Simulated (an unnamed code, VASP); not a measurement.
**One calculation of Ti, two programs**

The input INCAR:

```
  PREC = Accurate
  ENCUT = 520
  EDIFF = 1E-6
  ISMEAR = 0
  SIGMA = 0.15
  LREAL = False
  LASPH = True
  NELM = 60
  ALGO = Fast
  ISIF = 2
  LWAVE = False
  LCHARG = False
  GGA = PE
  NBANDS = 19
```

Contents of KPOINTS:

```
regular mesh
0
Gamma
  24 24 14
```

File POSCAR:

```
Ti
1.0
    2.9384580613      0.0000000000      0.0000000000
   -1.4692290307      2.4684359491      0.0000000000
    0.0000000000      0.0000000000      4.6506340139
Ti
2
Direct
    0.3333333333      0.6666666667      0.2500000000
    0.6666666667      0.3333333333      0.7500000000
```

Input for the unnamed code:

```yaml
crystal:
  lattice:
    - [2.9384580613, 0.0, 0.0]
    - [-1.4692290307, 2.4684359491, 0.0]
    - [0.0, 0.0, 4.6506340139]
  atoms:
    - { symbol: Ti, position: [0.3333333333, 0.6666666667, 0.25] }
    - { symbol: Ti, position: [0.6666666667, 0.3333333333, 0.75] }
basis:
  ecutwfc: 420
kpoints:
  mp_grid: { grid: [24, 24, 14] }
hamiltonian:
  xc: pbe
scf:
  occupations: { method: gaussian, width: 0.15 }
output:
  forces: true
  stress: true
  eigenvalues: true
```

Change from the starting cell: strain -0.0300 x Voigt [0, 1, 0, 0, 0, 0], atoms carried along.

Alike in both runs: task single point; functional PBE; k mesh 24 × 24 × 14; occupations gaussian, width 0.15 eV; no spin polarisation.

```csv
,VASP,unnamed code
version,VASP 6.6.1,unnamed code
potentials or method,"VASP PAW PBE potentials, release 64 (Ti_sv)","scalar-relativistic, plane waves, PAW"
plane-wave cutoff (eV),520,420
valence electrons in the cell,24,24
```

VASP gave:

```
gap on the k mesh at the Fermi level (eV)                     : none
pressure (GPa)                                                : 3.1
traceless stress, the component that is largest in VASP (GPa) : 2.67
rms of the force components (eV/Å)                            : 0.049
```

Estimate the unnamed code's values.

gap on the k mesh at the Fermi level (eV): none; pressure (GPa): 3.6; traceless stress, the component that is largest in VASP (GPa): 2.69; rms of the force components (eV/Å): 0.049.

Atom by atom the forces differ by 0.001 eV/Å (rms over components). A gap of «none» marks a metal or a gap that the smearing closes.

Run times:

- unnamed code: 31 s of wall time on 1 thread of an Arm Neoverse V1, started by `dft run input.yaml --threads 1 --pin off --max-ram 2560MiB --backend cpu --events-out ev --progress --plain --runs-dir out`.

Each time is that of a single run on a host shared with other jobs, which can slow it. A time includes anything else that the run computed. The unnamed code was a development build. These times show the scale of the cost.
